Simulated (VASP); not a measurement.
# Ni (P6_3/mmc) in VASP: notebook, part 3 of 3

VASP 6.6.1. Earlier steps stand in the parts before.

## (5) Single point, PBEsol, collinear spin, ferromagnetic start (9.15 Å³/atom)

This run uses another cell than the first one, of 9.15 Å³/atom.

The input, INCAR:

```
SYSTEM = Ni
  PREC = Accurate
  ENCUT = 520
  EDIFF = 1E-6
  ISMEAR = -1
  SIGMA = 0.05
  LREAL = .FALSE.
  LASPH = .TRUE.
  NELM = 150
  ALGO = Normal
  ISIF = 2
  LWAVE = .FALSE.
  LCHARG = .FALSE.
  ISPIN = 2
  MAGMOM = -0.657 -0.657 -0.669 -0.669
  LORBIT = 11
  LMAXMIX = 4
  GGA = PS
  NBANDS = 32
```

The input, KPOINTS:

```
regular mesh
0
G
  17 17 5
  0 0 0
```

The input, POSCAR:

```
Ni
1.0
    2.3447201990      0.0000000000      0.0000000000
   -1.1723600995      2.0305872571      0.0000000000
    0.0000000000      0.0000000000      7.6831771782
Ni
4
Direct
    0.0000000000      0.0000000000      0.0000000000
    0.0000000000      0.0000000000      0.5000000000
    0.3333333333      0.6666666667      0.2500000000
    0.6666666667      0.3333333333      0.7500000000
```

Potentials or basis: VASP PAW PBE potentials, release 64 (Ni).

Run with:

```
cat potpaw_PBE.64/Ni/POTCAR > POTCAR
mpirun -np 1 vasp_std > vasp.out
```

OUTCAR:

```text
SYSTEM = Ni
   PREC = Accurate
   ENCUT = 520
   EDIFF = 1E-6
   ISMEAR = -1
   LREAL = .FALSE.
   LASPH = .TRUE.
   NELM = 150
   ISIF = 2
   ISPIN = 2
   LORBIT = 11
   GGA = PS

 ion  position               nearest neighbor table
   1  0.000  0.000  0.000-   3 2.35   4 2.35   3 2.35   4 2.35   4 2.35   3 2.35
   2  0.000  0.000  0.500-   3 2.35   4 2.35   3 2.35   4 2.35   4 2.35   3 2.35
   3  0.333  0.667  0.250-   1 2.35   2 2.35   1 2.35   2 2.35   1 2.35   2 2.35
   4  0.667  0.333  0.750-   1 2.35   2 2.35   1 2.35   2 2.35   1 2.35   2 2.35

  LATTYP: Found a hexagonal cell.
 ALAT       =     2.3447201990
 C/A-ratio  =     3.2767991599

  Lattice vectors:

 A1 = (   2.3447201990,   0.0000000000,   0.0000000000)
 A2 = (  -1.1723600995,   2.0305872571,   0.0000000000)
 A3 = (   0.0000000000,   0.0000000000,   7.6831771782)

Analysis of symmetry for initial positions (statically):
=====================================================================
 Subroutine PRICEL returns:
 Original cell was already a primitive cell.

 Routine SETGRP: Setting up the symmetry group for a
 hexagonal supercell.

 Subroutine GETGRP returns: Found 24 space group operations
 (whereof 12 operations were pure point group operations)
 out of a pool of 24 trial point group operations.

The static configuration has the point symmetry D_3d.
 The point group associated with its full space group is D_6h.

Analysis of symmetry for dynamics (positions and initial velocities):
=====================================================================
 Subroutine PRICEL returns:
 Original cell was already a primitive cell.

 Routine SETGRP: Setting up the symmetry group for a
 hexagonal supercell.

 Subroutine GETGRP returns: Found 24 space group operations
 (whereof 12 operations were pure point group operations)
 out of a pool of 24 trial point group operations.

The dynamic configuration has the point symmetry D_3d.
 The point group associated with its full space group is D_6h.

Analysis of structural, dynamic, and magnetic symmetry:
=====================================================================
 Subroutine PRICEL returns:
 Original cell was already a primitive cell.

 Routine SETGRP: Setting up the symmetry group for a
 hexagonal supercell.

 Subroutine GETGRP returns: Found 24 space group operations
 (whereof 12 operations were pure point group operations)
 out of a pool of 24 trial point group operations.

The overall configuration has the point symmetry D_3d.
 The point group associated with its full space group is D_6h.

 Subroutine INISYM returns: Found 24 space group operations
 (whereof 12 operations are pure point group operations),
 and found     1 'primitive' translations

----------------------------------------------------------------------------------------

                                     Primitive cell

  volume of cell :      36.5808

  direct lattice vectors                    reciprocal lattice vectors
     2.344720199  0.000000000  0.000000000     0.426490120  0.246234186  0.000000000
    -1.172360100  2.030587257  0.000000000     0.000000000  0.492468372  0.000000000
     0.000000000  0.000000000  7.683177178     0.000000000  0.000000000  0.130154489

  length of vectors
     2.344720199  2.344720199  7.683177178     0.492468372  0.492468372  0.130154489

[... 84 lines left out ...]
   EDIFF  = 0.1E-05   stopping-criterion for ELM
   LREAL  =      F    real-space projection
   EDIFFG = 0.1E-04   stopping-criterion for IOM
   NSW    =      0    number of steps for IOM
   IBRION =     -1    ionic relax: 0-MD 1-quasi-New 2-CG
   NFREE  =      0    steps in history (QN), initial steepest desc. (CG)
   ISIF   =      2    stress and relaxation
   ISYM   =      2    0-nonsym 1-usesym 2-fastsym
   POTIM  = 0.5000    time-step for ionic-motion
   TEBEG  =    0.0;   TEEND  =   0.0 temperature during run
   PSTRESS=    0.0 pullay stress
   NELECT =      40.0000    total number of electrons
   NUPDOWN=      -1.0000    fix difference up-down
   EMIN   =  10.00;   EMAX   =-10.00  energy-range for DOS
   EFERMI =   0.00;   METHOD = LEGACY
   ISMEAR =    -1;   SIGMA  =   0.05  broadening in eV -4-tet -1-fermi 0-gaus
   EFERMI_NEDOS =   21; number of points for ismear=-14 and -15
   IALGO  =     38    algorithm
   IMIX   =      4    mixing-type and parameters
     AMIX     =   0.40;   BMIX     =  1.00
     AMIX_MAG =   1.60;   BMIX_MAG =  1.00
  volume/ion in A,a.u.               =       9.15        61.71
  Fermi-wavevector in a.u.,A,eV,Ry     =   1.686593  3.187199 38.703082  2.844596
  Thomas-Fermi vector in A             =   2.769230
   LORBIT       =     11    0 simple, 1 ext, 2 COOP (PROOUT), +10 PAW based schemes
   GGA     = PS    functional components
   LHFCALC =     F    Hartree Fock is set to
   AEXX    =    0.0000 exact exchange contribution
   IVDW    =     0    specifies the selected vdW correction
   LEPSILON=     F    determine dielectric tensor
   LRPA    =     F    only Hartree local field effects (RPA)
 spin polarized calculation
  energy-cutoff  :      520.00
  volume of cell :       36.58
 maximum number of plane-waves:      1019
 NGX is ok and might be reduce to    18

 number of electron      40.0000064 magnetization      -2.2810816

 Free energy of the ion-electron system (eV)
  ---------------------------------------------------
  ext. energy  EPLUGINS =         0.00000000
  ---------------------------------------------------
  free energy    TOTEN  =       -23.97711717 eV

  energy without entropy =      -23.92464986  energy(sigma->0) =      -23.95088351

 E-fermi :  11.8871     XC(G=0): -14.4991

 val. band max:       11.8850037962   @ k =   0.4118   0.1176   0.2000
 cond. band min:      11.8936548578   @ k =   0.0588   0.0000   0.4000
 fundamental gap:      0.0086510616
 Fermi energy:        11.8871376171

 spin component 1

 k-point     1 :       0.0000    0.0000    0.0000
  band No.  band energies     occupation
      1       1.5426      1.00000
      2       4.0583      1.00000
      3       4.0594      1.00000
      4       6.3604      1.00000
      5       9.0950      1.00000
      6       9.1121      1.00000
[... 829 lines left out ...]
     31      28.7536      0.00000
     32      30.6308      0.00000

 [... further k-points ...]

 spin component 2

 k-point     1 :       0.0000    0.0000    0.0000
  band No.  band energies     occupation
      1       1.5412      1.00000
      2       4.0239      1.00000
      3       4.0306      1.00000
      4       5.9862      1.00000
      5       8.5247      1.00000
      6       8.5897      1.00000
[... 829 lines left out ...]
     31      28.6254      0.00000
     32      30.5214      0.00000

 [... further k-points ...]

------------------------ aborting loop because EDIFF is reached ----------------------------------------

  FORCE on cell =-STRESS in cart. coord.  units (eV):
  Direction    XX          YY          ZZ          XY          YZ          ZX
  --------------------------------------------------------------------------------------
  -------------------------------------------------------------------------------------
  Total        9.0291002      9.0291002      8.9720794      0.0000000      0.0000000      0.0000000
  in kB      395.4590546    395.4590546    392.9616417      0.0000000      0.0000000      0.0000000
  external PRESSURE =     394.6265836 kB  Pullay stress =       0.0000000 kB

 VOLUME and BASIS-vectors are now :
 -----------------------------------------------------------------------------
  energy-cutoff  :      520.00
  volume of cell :       36.58
      direct lattice vectors                 reciprocal lattice vectors
     2.344720199  0.000000000  0.000000000     0.426490120  0.246234186  0.000000000
    -1.172360100  2.030587257  0.000000000     0.000000000  0.492468372  0.000000000
     0.000000000  0.000000000  7.683177178     0.000000000  0.000000000  0.130154489

 POSITION                                       TOTAL-FORCE (eV/Angst)
 -----------------------------------------------------------------------------------
      0.00000      0.00000      0.00000        -0.000000      0.000000      0.000000
      0.00000      0.00000      3.84159        -0.000000      0.000000      0.000000
     -0.00000      1.35372      1.92079         0.000000     -0.000000      0.000000
      1.17236      0.67686      5.76238        -0.000000      0.000000     -0.000000
 -----------------------------------------------------------------------------------
    total drift:                                0.000000     -0.000000      0.000000

  FREE ENERGIE OF THE ION-ELECTRON SYSTEM (eV)
  ---------------------------------------------------
  free  energy   TOTEN  =       -23.9771171657 eV

  energy  without entropy=      -23.9246498551  energy(sigma->0) =      -23.95088351

 total charge

# of ion       s       p       d       tot
------------------------------------------
    1        0.583   0.679   8.424   9.687
    2        0.583   0.679   8.424   9.687
    3        0.583   0.683   8.421   9.687
    4        0.583   0.683   8.421   9.687
--------------------------------------------------
tot          2.333   2.724  33.690  38.747

 magnetization (x)

# of ion       s       p       d       tot
------------------------------------------
    1        0.006   0.025  -0.588  -0.557
    2        0.006   0.025  -0.588  -0.557
    3        0.006   0.025  -0.605  -0.574
    4        0.006   0.025  -0.605  -0.574
--------------------------------------------------
tot          0.024   0.101  -2.386  -2.261
```

OSZICAR:

```text
N       E                     dE             d eps       ncg     rms          rms(c)
DAV:   1     0.251852884283E+03    0.25185E+03   -0.17045E+04 13488   0.184E+03
DAV:   2    -0.103280850166E+02   -0.26218E+03   -0.24577E+03 12688   0.328E+02
DAV:   3    -0.283142699107E+02   -0.17986E+02   -0.17333E+02 14152   0.109E+02
DAV:   4    -0.286284675557E+02   -0.31420E+00   -0.31384E+00 14528   0.150E+01
DAV:   5    -0.286390656493E+02   -0.10598E-01   -0.10597E-01 16296   0.225E+00    0.257E+01
DAV:   6    -0.248095396946E+02    0.38295E+01   -0.20306E+01 14488   0.734E+01    0.101E+01
DAV:   7    -0.241968706670E+02    0.61267E+00   -0.40205E+00 14584   0.337E+01    0.783E+00
DAV:   8    -0.253589828223E+02   -0.11621E+01   -0.92664E+00 15328   0.573E+01    0.161E+01
DAV:   9    -0.239594523431E+02    0.13995E+01   -0.28588E+00 15752   0.379E+01    0.195E+00
DAV:  10    -0.239755869400E+02   -0.16135E-01   -0.98970E-02 14616   0.284E+00    0.677E-01
DAV:  11    -0.239766962321E+02   -0.11093E-02   -0.31933E-03 16800   0.488E-01    0.527E-01
DAV:  12    -0.239770458987E+02   -0.34967E-03   -0.80784E-04 17968   0.411E-01    0.241E-01
DAV:  13    -0.239771175285E+02   -0.71630E-04   -0.42274E-04 18496   0.308E-01    0.779E-02
DAV:  14    -0.239771186018E+02   -0.10734E-05   -0.51297E-05 16992   0.700E-02    0.312E-02
DAV:  15    -0.239771157342E+02    0.28676E-05   -0.14204E-05 16680   0.665E-02    0.158E-02
DAV:  16    -0.239771167513E+02   -0.10171E-05   -0.34319E-06 10560   0.274E-02    0.668E-03
DAV:  17    -0.239771171657E+02   -0.41443E-06   -0.10113E-06  7304   0.174E-02
   1 F= -.23977117E+02 E0= -.23950884E+02  d E =-.524673E-01  mag=    -2.2802
```

stdout:

```text
POSCAR found type information on POSCAR Ni
 POSCAR found :  1 types and       4 ions
 scaLAPACK will be used
 -----------------------------------------------------------------------------
|                                                                             |
|                                                                             |
|     You enforced a specific xc type in the INCAR file but a different       |
|     I HOPE YOU KNOW WHAT YOU ARE DOING!                                     |
|                                                                             |
 -----------------------------------------------------------------------------

 LDA part: xc-table for (Slater+PW92), standard interpolation
 POSCAR, INCAR and KPOINTS ok, starting setup
 FFT: planning ... GRIDC
 FFT: planning ... GRID_SOFT
 FFT: planning ... GRID
 WAVECAR not read
 entering main loop
```

Wall time 2 min (1 thread of Intel Xeon 6975P-C (Granite Rapids), shared host); peak memory 0.27 GiB.

Results:

```yaml
Free_energy: -23.9771 eV
Pressure: 39.5 GPa
Net_moment: -2.28 μB per cell
Site_moments: Ni -0.56, -0.57 (each value once) μB
Valence_electrons_inside_the_program's_atomic_spheres: Ni 9.69
```

Caveat: the cell stands under pressure; the PAW data sets were made with another functional, which shifts forces and pressure a little.

## (6) Single point, PBEsol, collinear spin, ferromagnetic start (9.56 Å³/atom)

This run uses another cell than the first one, of 9.56 Å³/atom.

The input, INCAR:

```
PREC = Accurate ; ENCUT = 520
EDIFF = 1E-6 ; ISMEAR = -1
SIGMA = 0.05 ; LREAL = False
LASPH = True ; NELM = 150
ALGO = Normal ; ISIF = 2
LWAVE = False ; LCHARG = False
ISPIN = 2 ; MAGMOM = -0.657 -0.657 -0.669 -0.669
LORBIT = 11 ; LMAXMIX = 4
GGA = PS ; NBANDS = 32
```

The input, KPOINTS:

```
Automatic mesh
0
Gamma
  17 17 5
```

The input, POSCAR:

```
Ni
1.0
    2.3797211830      0.0000000000      0.0000000000
   -1.1898605915      2.0608989984      0.0000000000
    0.0000000000      0.0000000000      7.7978683734
Ni
4
Direct
    0.0000000000      0.0000000000      0.0000000000
    0.0000000000      0.0000000000      0.5000000000
    0.3333333333      0.6666666667      0.2500000000
    0.6666666667      0.3333333333      0.7500000000
```

Potentials or basis: VASP PAW PBE potentials, release 64 (Ni).

Run with:

```
cat potpaw_PBE.64/Ni/POTCAR > POTCAR
mpirun -np 1 vasp_std > vasp.out
```

Run time: 2.2 min. Hardware: 1 thread of Intel Xeon 6975P-C (Granite Rapids), shared host; peak memory 0.27 GiB.

The run converged. Its results:

| Item | Value |
| --- | --- |
| Free energy | -24.2987 eV |
| Pressure | 23.1 GPa |
| Net moment | -2.36 μB per cell |
| Site moments | Ni -0.58, -0.59 (each value once) μB |
| Valence electrons inside the program's atomic spheres | Ni 9.58 |

Stress tensor (GPa, compression positive):
```
23.24  0.00  0.00
 0.00 23.24  0.00
 0.00  0.00 22.89
```

Levels at points of the mesh, in eV from the Fermi level:
Spin up:
| k point | band 14 | band 15 | band 16 | band 17 | band 18 | band 19 | band 20 | band 21 | band 22 | band 23 |
| --- | --- | --- | --- | --- | --- | --- | --- | --- | --- | --- |
| (0.00, 0.00, 0.00) | -1.78 | -1.78 | -1.03 | -1.03 | -0.65 | -0.65 | -0.65 | -0.35 | -0.35 | 0.10 |
Spin down:
```csv
k point,band 17,band 18,band 19,band 20,band 21,band 22,band 23,band 24,band 25,band 26
"(0.00, 0.00, 0.00)",-1.61,-1.29,-1.29,-1.01,-1.01,-0.63,-0.60,-0.60,6.59,15.66
```

Caveat: the cell stands under pressure; the PAW data sets were made with another functional, which shifts forces and pressure a little.

## (7) Overview

| spin | cell | k mesh | gap on the mesh (eV) | pressure (GPa) | moment (μB) |
| --- | --- | --- | --- | --- | --- |
| collinear, ferromagnetic start | a = 2.479, b = 2.479, c = 8.123 Å, angles 90.0, 90.0, 120.0°, 4 atoms | 17 × 17 × 5 | none | -7.9 | 2.53 |
| collinear, ferromagnetic start | a = 2.510, b = 2.510, c = 8.226 Å, angles 90.0, 90.0, 120.0°, 4 atoms | 17 × 17 × 5 | none | -14.3 | 2.57 |
| collinear, antiferromagnetic start | a = 2.447, b = 2.447, c = 8.018 Å, angles 90.0, 90.0, 120.0°, 4 atoms | 14 × 14 × 4 | none | -0.9 | 0.01 |
| collinear, ferromagnetic start | a = 2.345, b = 2.345, c = 7.683 Å, angles 90.0, 90.0, 120.0°, 4 atoms | 17 × 17 × 5 | none | 39.5 | 2.28 |
| collinear, ferromagnetic start | a = 2.380, b = 2.380, c = 7.798 Å, angles 90.0, 90.0, 120.0°, 4 atoms | 17 × 17 × 5 | none | 23.1 | 2.36 |

Alike in all rows: task single point; level PBEsol; potentials or basis VASP PAW PBE potentials, release 64 (Ni); cutoff (eV) 520; smearing fermi-dirac 0.05 eV.

Caveats: the PAW data sets were made with another functional, which shifts forces and pressure a little; the cell stands under tension (at least some runs); the cell stands under pressure (at least some runs).

Total energies depend on the potentials used, so only differences within one code and one set of settings carry meaning.
